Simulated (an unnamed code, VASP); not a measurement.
**One calculation of AgCl, two programs**

POSCAR

```
AgCl
1.0
    0.0000000000      2.9932461898      2.9255988259
    2.9932461898      0.0000000000      2.9255988259
    2.9932461898      2.9932461898      0.0000000000
Ag Cl
1 1
Direct
    0.0000000000      0.0000000000      0.0000000000
    0.2500000000      0.2500000000      0.2500000000
```

The input INCAR.step1:

```
SYSTEM = AgCl
ALGO = Normal
EDIFF = 1E-4
ENCUT = 520
GGA = PE
ISMEAR = 0
LASPH = .TRUE.
LCHARG = .FALSE.
LREAL = .FALSE.
LWAVE = .TRUE.
NBANDS = 16
NELM = 60
PREC = Accurate
SIGMA = 0.01
```

File INCAR.step2:

```
SYSTEM = AgCl
ALGO = Normal
EDIFF = 1E-7
ENCUT = 520
ISIF = 2
ISMEAR = 0
ISTART = 1
LASPH = .TRUE.
LCHARG = .FALSE.
LMIXTAU = .TRUE.
LREAL = .FALSE.
LWAVE = .FALSE.
METAGGA = R2SCAN
NBANDS = 16
NELM = 60
PREC = Accurate
SIGMA = 0.01
```

File KPOINTS:

```
k-points
0
G
  8 8 8
  0 0 0
```

Input for the unnamed code:

```yaml
crystal:
  lattice:
    - [0.0, 2.9932461898, 2.9255988259]
    - [2.9932461898, 0.0, 2.9255988259]
    - [2.9932461898, 2.9932461898, 0.0]
  atoms:
    - { symbol: Ag, position: [0.0, 0.0, 0.0] }
    - { symbol: Cl, position: [0.25, 0.25, 0.25] }
kpoints:
  mp_grid: { grid: [8, 8, 8] }
  band_path:
    path:
      - [0.0, 0.0, 0.0]
      - [-0.5, -0.5, 0.0]
      - [-0.375, -0.375, 0.25]
      - [-0.375, 0.0, 0.375]
      - [0.0, 0.0, 0.5]
      - [-0.5, -0.25, 0.25]
    npoints: 1
hamiltonian:
  xc: r2scan
scf:
  occupations: { method: fixed }
  n_extra_bands: 4
output:
  forces: true
  stress: true
  eigenvalues: true
```

Change from the starting cell: uniaxial_z strain -2.3%.

Alike in both runs: task single point; functional r2SCAN; k mesh 8 × 8 × 8; no spin polarisation.

```csv
,VASP,unnamed code
version,VASP 6.6.1,unnamed code
potentials or method,"VASP PAW PBE potentials, release 64 (Ag, Cl)","plane waves, PAW"
plane-wave cutoff (eV),520,500
occupations,"gaussian, width 0.01 eV",fixed
valence electrons in the cell,18,26
```

|  | VASP | unnamed code | unnamed code less VASP |
| --- | --- | --- | --- |
| gap on the k mesh at the Fermi level (eV) | 1.55 | 1.60 | +0.047 |
| pressure (GPa) | 0.8 | 0.9 | +0.09 |

VASP's potentials were made for PBE, not for r2SCAN. VASP's potentials hold 18 valence electrons a cell and the unnamed code's 26, so a difference there can come from the potentials and not from the codes.

Time and hardware:

- unnamed code: 1.9 s of wall time on 4 threads (processor not recorded), started by `dft run input.yaml --threads 4 --pin off --max-ram 3686MiB --backend cpu --events-out ev --progress --plain --runs-dir out`.

Each time is that of a single run on a host shared with other jobs, which can slow it. A run may also have computed things that aren't shown. The unnamed code was a development build. These times show the scale of the cost.
